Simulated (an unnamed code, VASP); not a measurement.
**One calculation of RbNa, two programs**

```xyz
6
Lattice="6.3251 0.0000 0.0000 -3.1625 5.4777 0.0000 0.0000 0.0000 5.1032" Properties=species:S:1:pos:R:3 pbc="T T T"
Rb    3.1625    0.0000    0.0000
Rb    1.5813    2.7388    0.0000
Rb   -1.5813    2.7388    0.0000
Na    0.0000    0.0000    0.0000
Na    0.0000    3.6518    2.5516
Na    3.1625    1.8259    2.5516
```

Alike in both runs: task relaxation of cell and atoms; functional PBE; k mesh 3 × 3 × 4; occupations gaussian, width 0.1 eV; no spin polarisation.

|  | VASP | unnamed code |
| --- | --- | --- |
| version | VASP 6.6.1 | unnamed code |
| potentials or method | VASP PAW PBE potentials, release 64 (Rb_sv, Na_pv), cutoff 600 eV | scalar-relativistic, plane waves, PAW |
| valence electrons in the cell | 48 | 54 |

|  | VASP | unnamed code | unnamed code less VASP |
| --- | --- | --- | --- |
| gap on the k mesh at the Fermi level, each at its own relaxed structure (eV) | none | none | - |
| relaxed volume (Å³/atom) | 81.58 | 79.18 | -2.403 |
| relaxed cell length with the largest relative difference (Å) | 9.276 | 9.040 | -0.2361 |

A gap of «none» marks a metal or a gap that the smearing closes. VASP's potentials hold 48 valence electrons a cell and the unnamed code's 54, so a difference there can come from the potentials and not from the codes.

The k mesh is coarse, so the values compare programs but aren't converged. Noted on VASP's run: the volume moved by over 15 %.

Time and hardware:

|  | VASP | unnamed code |
| --- | --- | --- |
| wall time | not given | 33 s |
| run on | 1 core | 1 thread |
| processor | Intel Xeon 6975P-C | Intel Xeon 6975P-C (Granite Rapids) |
| launch command | `mpirun -np 1 vasp_std > vasp.out` | `dft run input.yaml --threads 1 --pin off --max-ram 2560MiB --backend cpu --events-out ev --progress --plain --runs-dir out` |

Each run was timed once on a shared host, so it is rough. The unnamed code's time covers its whole relaxation, of 13 steps. The unnamed code was a development build. These times show the scale of the cost.
